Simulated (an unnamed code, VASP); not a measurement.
# NaH in VASP and in the unnamed code

Contents of INCAR:

```
ALGO     = Normal         # electronic algorithm
EDIFF    = 1E-6           # SCF threshold, eV
ENCUT    = 500            # plane-wave cutoff, eV
GGA      = PE             # functional
GGA_COMPAT= F            
ISIF     = 2              # what is computed and relaxed
ISMEAR   = 0              # smearing method
LASPH    = T              # aspherical terms in the spheres
LCHARG   = F              # write CHGCAR
LREAL    = F              # projectors in reciprocal space
LWAVE    = F              # write WAVECAR
NBANDS   = 11             # bands
NELM     = 120            # most SCF steps
PREC     = Accurate       # precision mode
SIGMA    = 0.1            # smearing width, eV
```

KPOINTS

```
k-points
0
Gamma
  6 6 6
```

File POSCAR:

```
NaH
1.0
    0.0000000000      2.5256255864      2.5256255864
    2.5256255864      0.0000000000      2.5256255864
    2.5256255864      2.5256255864      0.0000000000
Na H
1 1
Direct
    0.0000000000      0.0000000000      0.0000000000
    0.5000000000      0.5000000000      0.5000000000
```

Input for the unnamed code:

```yaml
crystal:
  lattice:
    - [0.0, 2.5256255864, 2.5256255864]
    - [2.5256255864, 0.0, 2.5256255864]
    - [2.5256255864, 2.5256255864, 0.0]
  atoms:
    - { symbol: Na, position: [0.0, 0.0, 0.0] }
    - { symbol: H, position: [0.5, 0.5, 0.5] }
basis:
  ecutwfc: 420
kpoints:
  mp_grid: { grid: [6, 6, 6] }
hamiltonian:
  xc: pbe
scf:
  occupations: { method: gaussian, width: 0.1 }
output:
  forces: true
  stress: true
  eigenvalues: true
```

Alike in both runs: task single point; functional PBE; k mesh 6 × 6 × 6; occupations gaussian, width 0.1 eV; no spin polarisation.

|  | VASP | unnamed code |
| --- | --- | --- |
| version | VASP 6.6.1 | unnamed code |
| potentials or method | VASP PAW PBE potentials, release 64 (Na_pv, H), cutoff 500 eV | scalar-relativistic, plane waves, PAW |
| valence electrons in the cell | 8 | 10 |

```tsv
	VASP	unnamed code	unnamed code less VASP
gap on the k mesh at the Fermi level (eV)	3.58	3.58	+0.002
least direct gap on the mesh (eV)	4.33	4.33	+0.003
pressure (GPa)	-2.5	-2.4	+0.07
```

With one functional, cell and mesh, what is left measures potentials, basis and numerics. VASP's potentials hold 8 valence electrons a cell and the unnamed code's 10, so a difference there can come from the potentials and not from the codes.

How long it took:

- unnamed code: 1.9 s of wall time on 1 thread (processor not recorded), started by `dft run input.yaml --threads 1 --pin off --max-ram 1331MiB --backend cpu --events-out ev --progress --plain --runs-dir out`.

Each time is that of a single run on a host shared with other jobs, which can slow it. A time includes anything else that the run computed. The unnamed code was a development build.
